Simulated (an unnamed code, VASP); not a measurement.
## GaN in VASP and in the unnamed code

Contents of INCAR:

```
SYSTEM = GaN
  PREC = Accurate
  ENCUT = 520
  EDIFF = 1E-6
  ISMEAR = 0
  SIGMA = 0.01
  LREAL = .FALSE.
  LASPH = .TRUE.
  NELM = 150
  ALGO = Normal
  ISIF = 2
  LWAVE = .FALSE.
  LCHARG = .TRUE.
  MAGMOM = 0 0 0 0 0 0 0 0 0 0 0 0
  LORBIT = 11
  LSORBIT = .TRUE.
  GGA_COMPAT = .FALSE.
  LORBMOM = .TRUE.
  GGA = PE
  LVHAR = .TRUE.
  NBANDS = 50
  KPAR = 2
```

The input KPOINTS:

```
Automatic mesh
0
G
  12 12 6
  0 0 0
```

Contents of POSCAR:

```
GaN
1.0
    3.1831500546      0.0000000000      0.0000000000
   -1.5915750273      2.7566888113      0.0000000000
    0.0000000000      0.0000000000      5.1836268250
Ga N
2 2
Direct
    0.3333333333      0.6666666667     -0.0008868441
    0.6666666667      0.3333333333      0.4991131559
    0.3333333333      0.6666666667      0.3758868441
    0.6666666667      0.3333333333      0.8758868441
```

Input for the unnamed code:

```yaml
crystal:
  lattice:
    - [3.1831500546, 0.0, 0.0]
    - [-1.5915750273, 2.7566888113, 0.0]
    - [0.0, 0.0, 5.183626825]
  atoms:
    - { symbol: Ga, position: [0.3333333333, 0.6666666667, -0.0008868441] }
    - { symbol: Ga, position: [0.6666666667, 0.3333333333, 0.4991131559] }
    - { symbol: "N", position: [0.3333333333, 0.6666666667, 0.3758868441] }
    - { symbol: "N", position: [0.6666666667, 0.3333333333, 0.8758868441] }
kpoints:
  mp_grid: { grid: [12, 12, 6] }
  band_path:
    path:
      - [0.0, 0.0, 0.0]
      - [0.5, 0.0, 0.0]
      - [0.3333333333, 0.3333333333, 0.0]
      - [0.0, 0.0, 0.5]
      - [0.5, 0.0, 0.5]
      - [0.3333333333, 0.3333333333, 0.5]
    npoints: 1
hamiltonian:
  xc: pbe
scf:
  occupations: { method: fixed }
  n_extra_bands: 10
magnetization:
  noncollinear: true
  spin_orbit: true
output:
  forces: true
  stress: true
  eigenvalues: true
```

Alike in both runs: task single point; functional PBE; k mesh 12 × 12 × 6; non-collinear spin, spin-orbit coupling.

|  | VASP | unnamed code |
| --- | --- | --- |
| version | VASP 6.6.1 | unnamed code |
| potentials or method | VASP PAW PBE potentials, release 64 (Ga_d, N) | plane waves, PAW |
| plane-wave cutoff (eV) | 520 | 420 |
| occupations | gaussian, width 0.01 eV | fixed |
| valence electrons in the cell | 36 | 36 |

VASP gave:

```
pressure (GPa)                                                : 6.3
traceless stress, the component that is largest in VASP (GPa) : 0.09
```

Question: What did the unnamed code give for the same quantities?

Answer: Pressure (GPa): 6.2; traceless stress, the component that is largest in VASP (GPa): 0.06.

Run times:

- unnamed code: 8.6 s of wall time on 2 threads (processor not recorded), started by `dft run input.yaml --threads 2 --pin off --max-ram 2211MiB --backend cpu --events-out ev --progress --plain --runs-dir out`.

Each time is that of a single run on a shared host, so it is rough. A run may also have computed things that aren't shown. The unnamed code was a development build. These times show the scale of the cost.
